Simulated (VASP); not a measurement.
A run of VASP 6.6.1:

INCAR

```
PREC = Accurate
ENCUT = 500
EDIFF = 1E-6
ISMEAR = 0
SIGMA = 0.2
LREAL = False
LASPH = True
NELM = 120
ALGO = Normal
ISIF = 2
LWAVE = False
LCHARG = True
GGA = PE
LELF = True
LVHAR = True
NBANDS = 33
GGA_COMPAT = False
```

KPOINTS

```
Automatic mesh
0
Gamma
  4 4 3
```

POSCAR

```
Si5Mo2
1.0
    4.8698427878     -0.0000000030      0.0000000000
   -2.4349213913      4.2174075681      0.0000000000
    0.0000000000      0.0000000000      5.3280365576
Si Mo
5 2
Direct
    0.3333333333      0.6666666667      0.5000000000
    0.6666666667      0.3333333333      0.5000000000
    0.5000000000      0.0000000000      0.0000000000
    0.0000000000      0.5000000000      0.0000000000
    0.5000000000      0.5000000000      0.0000000000
    0.0000000000      0.0000000000      0.0000000000
    0.0000000000      0.0000000000      0.5000000000
```

Potentials or basis: VASP PAW PBE potentials, release 64 (Si, Mo_sv).

Launch:

```bash
$ cat potpaw_PBE.64/Si/POTCAR potpaw_PBE.64/Mo_sv/POTCAR > POTCAR
$ mpirun -np 1 vasp_std > vasp.out
```

Hardware: 1 thread of Intel Xeon 8481C, on a shared host.

Problem. Estimate the wall time of this run.

Solution. Run time: 30 s on 1 thread of Intel Xeon 8481C (shared host), peak memory 0.21 GiB. Counts: scf iterations 14, k points 8.
